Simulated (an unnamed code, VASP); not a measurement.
# One calculation of GaRe4, two programs

```
Ga Re
1.0
    -2.80245    2.80245    2.80245
     2.80245   -2.80245    2.80245
     2.80245    2.80245   -2.80245
Ga Re
1 4
Direct
  0.00000 0.00000 0.00000
  0.00000 0.00000 0.50000
  0.00000 0.50000 0.00000
  0.50000 0.00000 0.00000
  0.50000 0.50000 0.50000
```

Change from the starting cell: species swapped into the MnGa4 type (Im-3m, No. 229).

Alike in both runs: functional PBE; k mesh 4 × 4 × 4; occupations gaussian, width 0.1 eV; no spin polarisation.

The unnamed code relaxed the structure, and its values are those at the end. VASP's run is a single point on that final structure, the one shown.

```csv
,VASP,unnamed code
version,VASP 6.6.1,unnamed code
potentials or method,"VASP PAW PBE potentials, release 64 (Ga_d, Re)","scalar-relativistic, plane waves, PAW"
plane-wave cutoff (eV),520,420
valence electrons in the cell,41,73
```

|  | VASP | unnamed code | unnamed code less VASP |
| --- | --- | --- | --- |
| gap on the k mesh at the Fermi level (eV) | none | none | - |
| pressure (GPa) | 0.0 | 0.0 | +0.05 |

A gap of «none» marks a metal or a gap that the smearing closes. With one functional, cell and mesh, what is left measures potentials, basis and numerics. VASP's potentials hold 41 valence electrons a cell and the unnamed code's 73, so a difference there can come from the potentials and not from the codes.

The k mesh is coarse, so the values compare programs but aren't converged. Spin-orbit coupling is off throughout.

Run times:

- unnamed code: 11 s of wall time on 1 thread of an Arm Neoverse V2, started by `dft run input.yaml --threads 1 --pin off --max-ram 2048MiB --backend cpu --events-out ev --progress --plain --runs-dir out`.

Each time is that of a single run on a shared host, so it is rough. The unnamed code's time covers its whole relaxation, of 5 steps. The unnamed code was a development build.
